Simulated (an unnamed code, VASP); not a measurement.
**MnHg in VASP and in the unnamed code**

```
Mn Hg
1.0
     3.15246    0.00000    3.15246
     0.00000    3.15246    3.15246
     0.00000    0.00000    6.30492
Mn Hg
2 2
Direct
  0.50000 0.50000 0.75000
  0.50000 0.50000 0.25000
  0.00000 0.00000 0.00000
  0.00000 0.00000 0.50000
```

Alike in both runs: task single point; functional PBEsol; k mesh 12 × 12 × 6; occupations gaussian, width 0.1 eV; collinear spin.

|  | VASP | unnamed code |
| --- | --- | --- |
| version | VASP 6.6.1 | unnamed code |
| potentials or method | VASP PAW PBE potentials, release 64 (Mn_sv, Hg_sv_GW) | scalar-relativistic, plane waves, PAW |
| plane-wave cutoff (eV) | 680 | 420 |
| valence electrons in the cell | 70 | 70 |

```tsv
	VASP	unnamed code	unnamed code less VASP
gap on the k mesh at the Fermi level (eV)	none	none	-
pressure (GPa)	7.6	8.1	+0.41
net moment per atom (μB)	0.00	0.00	0.000
size of the moment on the site where the two differ most (μB)	3.29	3.49	+0.197
```

VASP's potentials were made for PBE, not for PBEsol. Site moments also hang on the region over which each program counts them. A gap of «none» marks a metal or a gap that the smearing closes.

Neither program's run includes spin-orbit coupling.

How long it took:

|  | VASP | unnamed code |
| --- | --- | --- |
| wall time | not given | 11 s |
| run on | 1 core | 1 thread |
| processor | Intel Xeon Platinum 8275CL (Skylake/Cascade Lake) | Intel Xeon 6975P-C (Granite Rapids) |
| launch command | `mpirun -np 1 vasp_std > vasp.out` | `dft run input.yaml --threads 1 --pin off --max-ram 2560MiB --backend cpu --events-out ev --progress --plain --runs-dir out` |

Each run was timed once on a host shared with other jobs, which can slow it. A time includes anything else that the run computed. The unnamed code was a development build.
